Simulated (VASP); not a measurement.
Write the native input for VASP 6.6.1 that does the following.

```yaml
Task: single point
Functional: PBEsol
Potentials_or_basis: VASP PAW PBE potentials, release 64 (Ta_pv, N)
Cutoff: 520 eV
k_mesh: 12 × 12 × 12
Occupations: gaussian, width 0.1 eV
Spin: no spin polarisation
Dipole_correction: no
Further_INCAR_settings: ALGO = Normal; EDIFF = 1e-07; NBANDS = 33
```

The structure of TaN lies in POSCAR:

```
TaN
1.0
    5.1271316601      0.0000000000      0.0000000000
   -2.5635658301      4.4402262662      0.0000000000
    0.0000000000      0.0000000000      2.9133732627
Ta N
3 3
Direct
    0.3333333333      0.6666666667      0.5000000000
    0.6666666667      0.3333333333      0.5000000000
    0.0000000000      0.0000000000      0.0000000000
    0.3933709397      0.0000000000      0.0000000000
    0.6066290603      0.6066290603      0.0000000000
    0.0000000000      0.3933709397      0.0000000000
```

This cell differs from its parent crystal: biaxial strain in the a-b plane: -1.0 %.

One way to write it, as run:

INCAR

```
SYSTEM = TaN
  PREC = Accurate
  ENCUT = 520
  EDIFF = 1E-7
  ISMEAR = 0
  SIGMA = 0.1
  LREAL = .FALSE.
  LASPH = .TRUE.
  NELM = 100
  ALGO = Normal
  ISIF = 2
  LWAVE = .FALSE.
  LCHARG = .FALSE.
  GGA = PS
  NBANDS = 33
```

KPOINTS

```
regular mesh
0
G
  12 12 12
  0 0 0
```

Potentials or basis: VASP PAW PBE potentials, release 64 (Ta_pv, N).

Run with:

```console
$ cat potpaw_PBE.64/Ta_pv/POTCAR potpaw_PBE.64/N/POTCAR > POTCAR
$ mpirun -np 1 vasp_std > vasp.out
```

Results of the run:

* Pressure: 5.7 GPa
* Largest force: 0.174 eV/Å
* Band gap on the k mesh: zero (bands 24 and 25 overlap by 3.16 eV)

Caveat: the cell differs from its parent crystal (biaxial strain in the a-b plane: -1.0 %); the stress differs along the axes, from 0 to 8 GPa; the PAW data sets were made with another functional, which shifts forces and pressure a little; spin-orbit coupling is left out, which moves the levels of the heavy elements.

Wall time 2.4 min on 1 thread of Intel(R) Xeon(R) 6975P-C (Granite Rapids), on a shared host, peak memory 0.35 GiB.
